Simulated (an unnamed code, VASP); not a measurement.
Si: VASP beside the unnamed code

INCAR

```
ALGO = Normal
EDIFF = 1E-7
ENCUT = 520
GGA = PE
ISIF = 2
ISMEAR = 0
LASPH = True
LCHARG = False
LREAL = False
LWAVE = False
NBANDS = 16
NELM = 100
PREC = Accurate
SIGMA = 0.05
```

KPOINTS

```
k-points
0
Gamma
  8 8 6
```

File POSCAR:

```
Si
1.0
    0.0000000000     -2.7574592735     -2.7574592735
    0.0000000000      2.7574592735     -2.7574592735
    5.5149185470      0.0000000000      0.0000000000
Si
4
Direct
    0.5039640536      0.5145972412      0.0000000000
   -0.0039640536     -0.0145972412      0.5000000000
    1.0039640536      0.4854027588      0.2500000000
    0.4960359464      0.0145972412      0.7500000000
```

Input for the unnamed code:

```yaml
crystal:
  lattice:
    - [0.0, -2.7574592735, -2.7574592735]
    - [0.0, 2.7574592735, -2.7574592735]
    - [5.514918547, 0.0, 0.0]
  atoms:
    - { symbol: Si, position: [0.5039640536, 0.5145972412, 0.0] }
    - { symbol: Si, position: [-0.0039640536, -0.0145972412, 0.5] }
    - { symbol: Si, position: [1.0039640536, 0.4854027588, 0.25] }
    - { symbol: Si, position: [0.4960359464, 0.0145972412, 0.75] }
basis:
  ecutwfc: 420
kpoints:
  mp_grid: { grid: [8, 8, 6] }
hamiltonian:
  xc: pbe
  pseudopotentials: { kind: paw, paw: { folder: soft_1 } }
scf:
  occupations: { method: gaussian, width: 0.05 }
output:
  forces: true
  stress: true
  eigenvalues: true
```

Change from the starting cell: mode 4 frozen in at -0.059 Å, equal normal strain along x, y and z +0.0083.

Alike in both runs: task single point; functional PBE; k mesh 8 × 8 × 6; occupations gaussian, width 0.05 eV; no spin polarisation.

|  | VASP | unnamed code |
| --- | --- | --- |
| version | VASP 6.6.1 | unnamed code |
| potentials or method | VASP PAW PBE potentials, release 64 (Si) | scalar-relativistic, plane waves, PAW |
| plane-wave cutoff (eV) | 520 | 420 |
| valence electrons in the cell | 16 | 16 |

|  | VASP | unnamed code | unnamed code less VASP |
| --- | --- | --- | --- |
| gap on the k mesh at the Fermi level (eV) | 0.67 | 0.66 | -0.001 |
| least direct gap on the mesh (eV) | 0.79 | 0.79 | -0.001 |
| pressure (GPa) | -2.2 | -2.2 | +0.06 |
| rms of the force components (eV/Å) | 0.084 | 0.083 | -0.0005 |

Atom by atom the forces differ by 0.000 eV/Å (rms over components).

Cost of the runs:

- unnamed code: 20 s of wall time on 1 thread of an Arm Neoverse N1, started by `dft run input.yaml --threads 1 --pin off --max-ram 2048MiB --backend cpu --events-out ev --progress --plain --runs-dir out`.

Each time is that of a single run on a host shared with other jobs, which can slow it. A run may also have computed things that aren't shown. The unnamed code was a development build. These times show the scale of the cost.
